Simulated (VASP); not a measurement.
## Be2Se: single point with PBE

Be2Se:

```
Be Se
1.0
    -1.87849    1.87849    3.08092
     1.87849   -1.87849    3.08092
     1.87849    1.87849   -3.08092
Be Se
2 1
Direct
  0.59300 0.59300 0.00000
  0.40700 0.40700 0.00000
  0.00000 0.00000 0.00000
```

```
Program             : VASP 6.6.1
Task                : single point
Functional          : PBE
Potentials or basis : VASP PAW PBE potentials, release 64 (Be, Se)
Cutoff              : 600 eV
k mesh              : 6 × 6 × 6
Occupations         : gaussian, width 0.1 eV
Spin                : no spin polarisation
```

| Item | Value |
| --- | --- |
| Pressure | 28.1 GPa |
| Largest force | 27.894 eV/Å |
| Band gap on the k mesh | zero (bands 5 and 6 overlap by 0.51 eV) |

Forces on the atoms (eV/Å):
```
Be    0.000   0.000  27.894
Be    0.000   0.000 -27.894
Se    0.000   0.000   0.000
```

Stress tensor (GPa, compression positive):
```
 -8.51   0.00   0.00
  0.00  -8.51   0.00
  0.00   0.00 101.23
```

Levels at points of the mesh, in eV from the Fermi level:
```csv
k point,band 1,band 2,band 3,band 4,band 5,band 6,band 7,band 8,band 9,band 10
"(0.00, 0.00, 0.00)",-14.99,-2.95,-2.95,-2.77,-1.92,1.09,3.30,3.30,4.30,4.30
"(0.50, 0.00, 0.00)",-14.09,-7.31,-3.95,-2.14,-0.53,-0.30,0.83,2.28,7.43,7.57
"(0.50, 0.50, 0.00)",-13.59,-6.82,-5.12,-4.44,-3.04,1.01,3.17,4.90,5.73,6.17
"(0.50, 0.50, 0.50)",-14.04,-7.08,-4.38,-4.38,-2.30,3.30,4.35,4.35,4.62,7.02
```

Wall time 18 s on 1 thread of Intel Xeon 8481C, with other jobs on the host, peak memory 0.21 GiB.

Caveat: atoms lie so close that the PAW spheres overlap strongly, which falsifies energies and pressures; the stress differs along the axes, from -9 to 101 GPa; semilocal functionals underestimate gaps, and a narrow one can read as zero; forces of over 1 eV/Å act on the atoms, so gaps and moduli don't describe the material at rest.
